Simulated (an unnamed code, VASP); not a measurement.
**ZrO2: VASP beside the unnamed code**

```
CELL_PARAMETERS angstrom
0.00000 2.54507 2.54507
2.54507 0.00000 2.54507
2.54507 2.54507 0.00000
ATOMIC_POSITIONS crystal
Zr 0.00000 0.00000 0.00000
O 0.75000 0.75000 0.75000
O 0.25000 0.25000 0.25000
```

Alike in both runs: functional LDA; k mesh 9 × 9 × 9; occupations fermi-dirac, width 0.05 eV; no spin polarisation.

```csv
,VASP,unnamed code
version,VASP 6.6.1,unnamed code
potentials or method,"VASP PAW LDA potentials, release 64 (Zr_sv, O), cutoff 600 eV","all-electron LAPW, scalar-relativistic"
task,single point,band structure
```

The unnamed code gave:

```
gap on the k mesh at the Fermi level (eV) : 3.30
least direct gap on the mesh (eV)         : 3.79
pressure (GPa)                            : -9.4
```

Task: Estimate VASP's values.

Result: gap on the k mesh at the Fermi level (eV): 3.28; least direct gap on the mesh (eV): 3.77; pressure (GPa): -9.0.

LDA's correlation is that of Perdew and Zunger in VASP and of Perdew and Wang (1992) in the unnamed code. The unnamed code ran all-electron here, and VASP with PAW potentials.

Run times:

|  | VASP | unnamed code |
| --- | --- | --- |
| wall time | not given | 8.7 s |
| run on | 1 core | 2 threads |
| processor | Intel Xeon 8259CL | Arm Neoverse V2 |
| launch command | `mpirun -np 1 vasp_std > vasp.out` | `dft run input.yaml --threads 2 --pin off --max-ram 6144MiB --backend cpu --events-out ev --progress --plain --runs-dir out` |

Each run was timed once on a host shared with other jobs, which can slow it. A run may also have computed things that aren't shown. The unnamed code was a development build. These times show the scale of the cost.
